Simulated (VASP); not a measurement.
# Zr (P6_3/mmc) in VASP: single point with PBE

Aim: the single point of Zr with PBE.

All numbers are computed with VASP 6.6.1; they aren't measurements. Logs are shortened: lines on timing, memory, paths and dates and some standing lists are left out, and cuts for length are marked.

### 1 The cell of the first run

It takes space group P6_3/mmc (No. 194, hexagonal). Conventional cell: a = 2.849 Å, b = 2.849 Å, c = 4.558 Å, α = 90.00°, β = 90.00°, γ = 120.00°. Within 3.7 Å of Zr (site symmetry -6m2) lie 12 Zr at 2.81 to 2.85 Å.

### 2 Single point, PBE (16.02 Å³/atom)

INCAR reads:

```
SYSTEM = Zr
PREC = Accurate
ENCUT = 500
EDIFF = 1E-6
ISMEAR = -1
SIGMA = 0.05
LREAL = .FALSE.
LASPH = .TRUE.
NELM = 120
ALGO = Normal
ISIF = 2
LWAVE = .FALSE.
LCHARG = .FALSE.
GGA = PE
NBANDS = 19
GGA_COMPAT = .FALSE.
```

KPOINTS reads:

```
Automatic mesh
0
G
  16 16 9
  0 0 0
```

POSCAR reads:

```
Zr
1.0
    2.8492750267      0.0000000000      0.0000000000
   -1.4246375134      2.4675445555      0.0000000000
    0.0000000000      0.0000000000      4.5580087224
Zr
2
Direct
    0.3333333333      0.6666666667      0.2500000000
    0.6666666667      0.3333333333      0.7500000000
```

Potentials or basis: VASP PAW PBE potentials, release 64 (Zr_sv).

On the command line:

```bash
$ cat potpaw_PBE.64/Zr_sv/POTCAR > POTCAR
$ mpirun -np 1 vasp_std > vasp.out
```

OUTCAR:

```text
SYSTEM = Zr
   PREC = Accurate
   ENCUT = 500
   EDIFF = 1E-6
   ISMEAR = -1
   LREAL = .FALSE.
   LASPH = .TRUE.
   NELM = 120
   ISIF = 2
   GGA = PE

 ion  position               nearest neighbor table
   1  0.333  0.667  0.250-   2 2.81   2 2.81   2 2.81   2 2.81   2 2.81   2 2.81
   2  0.667  0.333  0.750-   1 2.81   1 2.81   1 2.81   1 2.81   1 2.81   1 2.81

  LATTYP: Found a hexagonal cell.
 ALAT       =     2.8492750267
 C/A-ratio  =     1.5997082344

  Lattice vectors:

 A1 = (   2.8492750267,   0.0000000000,   0.0000000000)
 A2 = (  -1.4246375134,   2.4675445555,   0.0000000000)
 A3 = (   0.0000000000,   0.0000000000,   4.5580087224)

Analysis of symmetry for initial positions (statically):
=====================================================================
 Subroutine PRICEL returns:
 Original cell was already a primitive cell.

 Routine SETGRP: Setting up the symmetry group for a
 hexagonal supercell.

 Subroutine GETGRP returns: Found 24 space group operations
 (whereof 12 operations were pure point group operations)
 out of a pool of 24 trial point group operations.

The static configuration has the point symmetry D_3d.
 The point group associated with its full space group is D_6h.

Analysis of symmetry for dynamics (positions and initial velocities):
=====================================================================
 Subroutine PRICEL returns:
 Original cell was already a primitive cell.

 Routine SETGRP: Setting up the symmetry group for a
 hexagonal supercell.

 Subroutine GETGRP returns: Found 24 space group operations
 (whereof 12 operations were pure point group operations)
 out of a pool of 24 trial point group operations.

The dynamic configuration has the point symmetry D_3d.
 The point group associated with its full space group is D_6h.

 Subroutine INISYM returns: Found 24 space group operations
 (whereof 12 operations are pure point group operations),
 and found     1 'primitive' translations

----------------------------------------------------------------------------------------

                                     Primitive cell

  volume of cell :      32.0461

  direct lattice vectors                    reciprocal lattice vectors
     2.849275027  0.000000000  0.000000000     0.350966471  0.202630586  0.000000000
    -1.424637513  2.467544555  0.000000000     0.000000000  0.405261173  0.000000000
     0.000000000  0.000000000  4.558008722     0.000000000  0.000000000  0.219394051

  length of vectors
     2.849275027  2.849275027  4.558008722     0.405261173  0.405261173  0.219394051

  position of ions in fractional coordinates (direct lattice)
     0.333333333  0.666666667  0.250000000
     0.666666667  0.333333333  0.750000000

  ion indices of the primitive-cell ions
   primitive index   ion index
                 1           1
                 2           2

----------------------------------------------------------------------------------------

 KPOINTS: Automatic mesh

Automatic generation of k-mesh.
 Grid dimensions read from file:
 generate k-points for:   16   16    9

 Generating k-lattice:

  Cartesian coordinates                     Fractional coordinates (reciprocal lattice)
     0.021935404  0.012664412  0.000000000     0.062500000  0.000000000  0.000000000
     0.000000000  0.025328823  0.000000000     0.000000000  0.062500000  0.000000000
     0.000000000  0.000000000  0.024377117     0.000000000  0.000000000  0.111111111

  Length of vectors
     0.025328823  0.025328823  0.024377117

  Shift w.r.t. Gamma in fractional coordinates (k-lattice)
     0.000000000  0.000000000  0.000000000

 Subroutine IBZKPT returns following result:
 ===========================================

 Found    150 irreducible k-points:

 Following reciprocal coordinates:
            Coordinates               Weight
  0.000000  0.000000  0.000000      1.000000
  0.062500 -0.000000  0.000000      6.000000
  0.125000 -0.000000  0.000000      6.000000
  0.187500 -0.000000  0.000000      6.000000
  0.250000 -0.000000  0.000000      6.000000
  0.312500 -0.000000  0.000000      6.000000
[... 16 lines left out ...]
  0.187500  0.187500  0.000000      6.000000
  0.250000  0.187500  0.000000     12.000000
 [... further k-points ...]
   k-points           NKPTS =    150   k-points in BZ     NKDIM =    150   number of bands    NBANDS=     19
   number of dos      NEDOS =    301   number of ions     NIONS =      2
   total plane-waves  NPLWV =  20736
   dimension x,y,z NGX =    24 NGY =   24 NGZ =   36
   dimension x,y,z NGXF=    48 NGYF=   48 NGZF=   72
   ions per type =               2
   NGX,Y,Z   is equivalent  to a cutoff of  14.00, 14.00, 13.13 a.u.
   NGXF,Y,Z  is equivalent  to a cutoff of  28.01, 28.01, 26.26 a.u.
 SYSTEM =  Zr
   PREC   = accura    normal or accurate (medium, high low for compatibility)
   ISTART =      0    job   : 0-new  1-cont  2-samecut
   ICHARG =      2    charge: 1-file 2-atom 10-const
   ISPIN  =      1    spin polarized calculation?
   LNONCOLLINEAR =      F non collinear calculations
   LSORBIT =      F    spin-orbit coupling
   LASPH  =      T    aspherical Exc in radial PAW
   ENCUT  =  500.0 eV  36.75 Ry    6.06 a.u.   5.19  5.19  8.31*2*pi/ulx,y,z
   NELM   =    120;   NELMIN=  2; NELMDL= -5     # of ELM steps
   EDIFF  = 0.1E-05   stopping-criterion for ELM
   LREAL  =      F    real-space projection
   EDIFFG = 0.1E-04   stopping-criterion for IOM
   NSW    =      0    number of steps for IOM
   IBRION =     -1    ionic relax: 0-MD 1-quasi-New 2-CG
   NFREE  =      0    steps in history (QN), initial steepest desc. (CG)
   ISIF   =      2    stress and relaxation
   ISYM   =      2    0-nonsym 1-usesym 2-fastsym
   POTIM  = 0.5000    time-step for ionic-motion
   TEBEG  =    0.0;   TEEND  =   0.0 temperature during run
   PSTRESS=    0.0 pullay stress
   NELECT =      24.0000    total number of electrons
   NUPDOWN=      -1.0000    fix difference up-down
   EMIN   =  10.00;   EMAX   =-10.00  energy-range for DOS
   EFERMI =   0.00;   METHOD = LEGACY
   ISMEAR =    -1;   SIGMA  =   0.05  broadening in eV -4-tet -1-fermi 0-gaus
   EFERMI_NEDOS =   21; number of points for ismear=-14 and -15
   IALGO  =     38    algorithm
   IMIX   =      4    mixing-type and parameters
     AMIX     =   0.40;   BMIX     =  1.00
     AMIX_MAG =   1.60;   BMIX_MAG =  1.00
  volume/ion in A,a.u.               =      16.02       108.13
  Fermi-wavevector in a.u.,A,eV,Ry     =   1.486690  2.809437 30.072236  2.210247
  Thomas-Fermi vector in A             =   2.599945
   LORBIT       =      0    0 simple, 1 ext, 2 COOP (PROOUT), +10 PAW based schemes
   GGA     = PE    functional components
   LHFCALC =     F    Hartree Fock is set to
   AEXX    =    0.0000 exact exchange contribution
   IVDW    =     0    specifies the selected vdW correction
   LEPSILON=     F    determine dielectric tensor
   LRPA    =     F    only Hartree local field effects (RPA)
 non-spin polarized calculation
  energy-cutoff  :      500.00
  volume of cell :       32.05
 maximum number of plane-waves:       832
 NGX is ok and might be reduce to    24

 number of electron      24.0000000 magnetization

 Free energy of the ion-electron system (eV)
  ---------------------------------------------------
  ext. energy  EPLUGINS =         0.00000000
  ---------------------------------------------------
  free energy    TOTEN  =       -14.76420852 eV

  energy without entropy =      -14.75137373  energy(sigma->0) =      -14.75779113

 E-fermi :  13.8315     XC(G=0): -12.9076

 val. band max:       13.8276575724   @ k =   0.1250   0.1250   0.4444
 cond. band min:      13.8435571025   @ k =   0.3125   0.2500   0.0000
 fundamental gap:      0.0158995301
 Fermi energy:        13.8314679118

 k-point     1 :       0.0000    0.0000    0.0000
  band No.  band energies     occupation
      1     -34.7324      2.00000
      2     -34.0871      2.00000
      3     -14.1626      2.00000
      4     -11.6233      2.00000
      5     -11.6233      2.00000
      6     -11.2330      2.00000
[... 11 lines left out ...]
     18      17.2388      0.00000
     19      20.1505      0.00000

 k-point     2 :       0.0625   -0.0000    0.0000
  band No.  band energies     occupation
      1     -34.7138      2.00000
      2     -34.0786      2.00000
      3     -14.1287      2.00000
      4     -11.7132      2.00000
      5     -11.6519      2.00000
      6     -11.3234      2.00000
[... 11 lines left out ...]
     18      16.8340      0.00000
     19      20.3023      0.00000

 k-point     3 :       0.1250   -0.0000    0.0000
  band No.  band energies     occupation
      1     -34.6601      2.00000
      2     -34.0548      2.00000
      3     -14.0290      2.00000
      4     -11.9661      2.00000
      5     -11.7302      2.00000
      6     -11.5733      2.00000
[... 11 lines left out ...]
     18      16.5007      0.00000
     19      20.6571      0.00000

 k-point     4 :       0.1875   -0.0000    0.0000
  band No.  band energies     occupation
      1     -34.5770      2.00000
      2     -34.0207      2.00000
      3     -13.8701      2.00000
      4     -12.3359      2.00000
      5     -11.9284      2.00000
      6     -11.8409      2.00000
[... 11 lines left out ...]
     18      17.0334      0.00000
     19      21.0506      0.00000

 k-point     5 :       0.2500   -0.0000    0.0000
  band No.  band energies     occupation
      1     -34.4735      2.00000
      2     -33.9838      2.00000
      3     -13.6629      2.00000
      4     -12.7592      2.00000
      5     -12.3236      2.00000
      6     -11.9640      2.00000
[... 11 lines left out ...]
     18      18.0013      0.00000
     19      21.3823      0.00000

 k-point     6 :       0.3125   -0.0000    0.0000
  band No.  band energies     occupation
      1     -34.3620      2.00000
      2     -33.9528      2.00000
      3     -13.4241      2.00000
      4     -13.1688      2.00000
      5     -12.6982      2.00000
      6     -12.0812      2.00000
[... 11 lines left out ...]
     18      19.1372      0.00000
     19      21.6182      0.00000

 k-point     7 :       0.3750   -0.0000    0.0000
  band No.  band energies     occupation
      1     -34.2572      2.00000
      2     -33.9349      2.00000
      3     -13.5056      2.00000
      4     -13.1792      2.00000
      5     -13.0027      2.00000
      6     -12.1766      2.00000
[... 11 lines left out ...]
     18      20.3277      0.00000
     19      21.7636      0.00000

 k-point     8 :       0.4375   -0.0000    0.0000
  band No.  band energies     occupation
      1     -34.1772      2.00000
      2     -33.9320      2.00000
      3     -13.7258      2.00000
      4     -13.2005      2.00000
      5     -12.9723      2.00000
      6     -12.2387      2.00000
[... 256 lines left out ...]
 k-point    20 :       0.3125    0.1250    0.0000
  band No.  band energies     occupation
      1     -34.2260      2.00000
      2     -33.9311      2.00000
      3     -13.4396      2.00000
      4     -13.1038      2.00000
      5     -13.0201      2.00000
      6     -12.3057      2.00000
[... 11 lines left out ...]
     18      21.3330      0.00000
     19      21.7626      0.00000

 k-point    21 :       0.3750    0.1250    0.0000
  band No.  band energies     occupation
      1     -34.1483      2.00000
      2     -33.9321      2.00000
      3     -13.6425      2.00000
      4     -13.1450      2.00000
      5     -12.8956      2.00000
      6     -12.4163      2.00000
[... 11 lines left out ...]
     18      21.3783      0.00000
     19      23.0440      0.00000

 k-point    22 :       0.4375    0.1250    0.0000
  band No.  band energies     occupation
      1     -34.1166      2.00000
      2     -33.9366      2.00000
      3     -13.7129      2.00000
      4     -13.1886      2.00000
      5     -12.8029      2.00000
      6     -12.4549      2.00000
[... 11 lines left out ...]
     18      21.3917      0.00000
     19      23.6626      0.00000

 k-point    23 :       0.1875    0.1875    0.0000
  band No.  band energies     occupation
      1     -34.3357      2.00000
      2     -33.9462      2.00000
      3     -13.3666      2.00000
      4     -12.9517      2.00000
      5     -12.9165      2.00000
      6     -12.1002      2.00000
[... 11 lines left out ...]
     18      20.3371      0.00000
     19      21.0859      0.00000

 k-point    24 :       0.2500    0.1875    0.0000
  band No.  band energies     occupation
      1     -34.2373      2.00000
      2     -33.9312      2.00000
      3     -13.2509      2.00000
      4     -13.1336      2.00000
      5     -13.0388      2.00000
      6     -12.3005      2.00000
[... 11 lines left out ...]
     18      21.0742      0.00000
     19      21.7640      0.00000

 [... further k-points ...]
[... 5 lines left out ...]
  --------------------------------------------------------------------------------------
  -------------------------------------------------------------------------------------
  Total       12.1095282     12.1095282     14.5277896     -0.0000000      0.0000000      0.0000000
  in kB      605.4290836    605.4290836    726.3327027     -0.0000000      0.0000000      0.0000000
  external PRESSURE =     645.7302900 kB  Pullay stress =       0.0000000 kB

 VOLUME and BASIS-vectors are now :
 -----------------------------------------------------------------------------
  energy-cutoff  :      500.00
  volume of cell :       32.05
      direct lattice vectors                 reciprocal lattice vectors
     2.849275027  0.000000000  0.000000000     0.350966471  0.202630586  0.000000000
    -1.424637513  2.467544555  0.000000000     0.000000000  0.405261173  0.000000000
     0.000000000  0.000000000  4.558008722     0.000000000  0.000000000  0.219394051

 POSITION                                       TOTAL-FORCE (eV/Angst)
 -----------------------------------------------------------------------------------
     -0.00000      1.64503      1.13950        -0.000000      0.000000      0.000000
      1.42464      0.82251      3.41851         0.000000      0.000000      0.000000
 -----------------------------------------------------------------------------------
    total drift:                               -0.000000      0.000000     -0.000000

  FREE ENERGIE OF THE ION-ELECTRON SYSTEM (eV)
  ---------------------------------------------------
  free  energy   TOTEN  =       -14.7642085249 eV

  energy  without entropy=      -14.7513737282  energy(sigma->0) =      -14.75779113
```

Wall time 58 s (1 thread of Intel Xeon (Emerald Rapids), shared host); peak memory 0.2 GiB.

Results:

| Quantity | Value |
| --- | --- |
| Free energy | -14.7642 eV |
| Pressure | 64.6 GPa |
| Band gap on the k mesh | zero (bands 12 and 13 overlap by 1.65 eV) |

Stress tensor (GPa, compression positive):
```
60.54  0.00  0.00
 0.00 60.54  0.00
 0.00  0.00 72.63
```

Caveat: the stress differs along the axes, from 61 to 73 GPa.
